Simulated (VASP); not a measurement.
## SiGe: G0W0 quasiparticle levels with PBE

Crystal: SiGe.

```xyz
4
Lattice="1.9627 1.1332 6.4106 -1.9627 1.1332 6.4106 0.0000 -2.2664 6.4106" Properties=species:S:1:pos:R:3 pbc="T T T"
Si    0.0000    0.0000    3.5794
Si    0.0000    0.0000   15.6524
Ge    0.0000    0.0000   13.2503
Ge    0.0000    0.0000    5.9815
```

```yaml
Program: VASP 6.6.1
Task: G0W0 quasiparticle levels
Functional: PBE
Potentials_or_basis: VASP PAW PBE potentials, release 64 (Si_GW, Ge_d_GW)
Cutoff: 500 eV
k_mesh: 4 × 4 × 4
Occupations: gaussian, width 0.01 eV
Spin: no spin polarisation
Dipole_correction: no
GW_scheme: G0W0
GW_iterations: 1
Cutoff_of_the_response_function: 140
Frequency_points: 96
Empty_bands: 321
Further_INCAR_settings: ALGO = EVGW0; EDIFF = 1e-08; NBANDS = 339
```

| Property | Result |
| --- | --- |
| Quasiparticle gap | 1.03 eV |
| Least direct quasiparticle gap | 1.24 eV |
| Band gap of the starting levels on the mesh | 0.50 eV |
| Least direct gap of the starting levels on the mesh | 0.50 eV |

Wall time 100 min on 1 thread of Intel(R) Xeon(R) Platinum 8259CL CPU @ 2.50GHz (Skylake/Cascade Lake) (shared host), peak memory 1.6 GiB.

Caveat: the k points lie up to 0.47 Å⁻¹ apart; bands, screening cutoff and mesh are small and nothing is extrapolated, so the quasiparticle values aren't converged.
